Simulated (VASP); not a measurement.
Write the native input for VASP 6.6.1 that does the following.

```yaml
Task: single point
Functional: PBE
Potentials_or_basis: VASP PAW PBE potentials, release 64 (Ti_sv, Si, O)
Cutoff: 520 eV
k_mesh: 4 × 4 × 4
Occupations: fermi-dirac, width 0.1 eV
Spin: collinear spin
Starting_moments: "[1.0, -1.0, 1.0, -1.0, 0.0, 0.0, 0.0, 0.0, 0.0, 0.0, 0.0, 0.0, 0.0, 0.0] μB"
Hubbard_terms: Ti d U = 6.78 eV
Dipole_correction: no
Further_INCAR_settings: ALGO = Normal; EDIFF = 1e-06; NBANDS = 69
```

The structure of Ti2SiO4 lies in POSCAR:

```
Ti2SiO4
1.0
   -2.9898947511     -0.0000006916      4.8566617640
    2.9898947511      0.0000006916      4.8566617640
    2.9898961057      6.0090574363      0.0000000000
Ti Si O
4 2 8
Direct
    0.4403713766      0.4403713766      0.2500000000
    0.8096279363      0.8096279363      0.2500000000
    0.5596286234      0.5596286234      0.7500000000
    0.1903720637      0.1903720637      0.7500000000
    0.1249995636      0.1249995636      0.2500000000
    0.8750004364      0.8750004364      0.7500000000
    0.3200369843      0.1440043302      0.1069149584
    0.1440043302      0.3200369843      0.3930850416
    0.2490805782      0.7868766968      0.3930847435
    0.7868766968      0.2490805782      0.1069152565
    0.6799630157      0.8559956698      0.8930850416
    0.8559956698      0.6799630157      0.6069149584
    0.7509194218      0.2131233032      0.6069152565
    0.2131233032      0.7509194218      0.8930847435
```

These files were run (other wordings do the same):

INCAR

```
SYSTEM = Ti2SiO4
PREC = Accurate
ENCUT = 520
EDIFF = 1E-6
ISMEAR = -1
SIGMA = 0.1
LREAL = .FALSE.
LASPH = .TRUE.
NELM = 150
ALGO = Normal
ISIF = 2
LWAVE = .FALSE.
LCHARG = .TRUE.
ISPIN = 2
MAGMOM = 1 -1 1 -1 0 0 0 0 0 0 0 0 0 0
LORBIT = 11
LMAXMIX = 4
LDAU = .TRUE.
LDAUTYPE = 2
LDAUL = 2 -1 -1
LDAUU = 6.78 0 0
LDAUJ = 0 0 0
LDAUPRINT = 1
GGA = PE
LVHAR = .TRUE.
NBANDS = 69
KPAR = 4
```

KPOINTS

```
Automatic mesh
0
G
  4 4 4
  0 0 0
```

Potentials or basis: VASP PAW PBE potentials, release 64 (Ti_sv, Si, O).

Run with:

```console
$ cat potpaw_PBE.64/Ti_sv/POTCAR potpaw_PBE.64/Si/POTCAR potpaw_PBE.64/O/POTCAR > POTCAR
$ mpirun -np 4 vasp_std > vasp.out
```

It gave:

The pressure is -0.7 GPa, the largest force is 0.281 eV/Å and the band gap on the k mesh is 1.98 eV (least direct gap 2.24 eV). The net moment is 0.00 μB per cell, the site moments are Ti +1.72, -1.72 (each value once); Si +0.00; O +0.01, -0.01 (each value once) μB and the valence electrons inside the program's atomic spheres are Ti 10.08; Si 1.66; O 5.12.

Wall time 9.1 min on 4 MPI ranks on Oxide Virtual Turin-like Processor, with other jobs on the host, peak memory 0.52 GiB a rank.
